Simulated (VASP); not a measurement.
Here is a VASP 6.6.1 calculation.

INCAR

```
SYSTEM = MgZr2N4
ALGO     = Normal         ! electronic algorithm
EDIFF    = 1E-6           ! SCF threshold, eV
ENCUT    = 600            ! plane-wave cutoff, eV
GGA      = PE             ! functional
GGA_COMPAT= .FALSE.      
ISIF     = 2              ! what is computed and relaxed
ISMEAR   = 0              ! smearing method
LASPH    = .TRUE.         ! aspherical terms in the spheres
LCHARG   = .FALSE.        ! write CHGCAR
LREAL    = .FALSE.        ! projectors in reciprocal space
LWAVE    = .FALSE.        ! write WAVECAR
NBANDS   = 32             ! bands
NELM     = 120            ! most SCF steps
PREC     = Accurate       ! precision mode
SIGMA    = 0.2            ! smearing width, eV
```

Contents of KPOINTS:

```
k-points
0
G
  4 4 3
  0 0 0
```

The input POSCAR:

```
MgZr2N4
1.0
    3.8399960371      0.0000000000      0.0000000000
    0.0000000000      3.8399960371      0.0000000000
    0.0000000000      0.0000000000      5.3863975995
Mg Zr N
1 2 4
Direct
    0.5000000000      0.5000000000      0.0000000000
    0.0000000000      0.0000000000      0.0000000000
    0.5000000000      0.5000000000      0.5000000000
    0.0000000000      0.5000000000      0.2398555047
    0.5000000000      0.0000000000      0.7601444953
    0.0000000000      0.5000000000      0.7601444953
    0.5000000000      0.0000000000      0.2398555047
```

Potentials or basis: VASP PAW PBE potentials, release 64 (Mg, Zr_sv, N).

Launch:

```console
$ cat potpaw_PBE.64/Mg/POTCAR potpaw_PBE.64/Zr_sv/POTCAR potpaw_PBE.64/N/POTCAR > POTCAR
$ mpirun -np 1 vasp_std > vasp.out
```

Question: Predict the band gap on the k mesh.

Answer: Zero (bands 23 and 24 overlap by 1.49 eV).

Question: Estimate the largest force.

Answer: 0.005 eV/Å.

Question: What does it give for the pressure?

Answer: -0.1 GPa.

Forces on the atoms (eV/Å):
```
Mg   0.000  0.000  0.000
Zr   0.000  0.000  0.000
Zr   0.000  0.000  0.000
N    0.000  0.000 -0.005
N    0.000  0.000  0.005
N    0.000  0.000  0.005
N    0.000  0.000 -0.005
```

Caveat: the k points lie up to 0.41 Å⁻¹ apart, too coarse for converged energies and pressures of a metal.

Time and hardware: the PBE single point behind this (7 atoms in its input) took 38 s on one MPI rank of Intel Xeon 8481C. The host was shared with other jobs, which can slow a run.
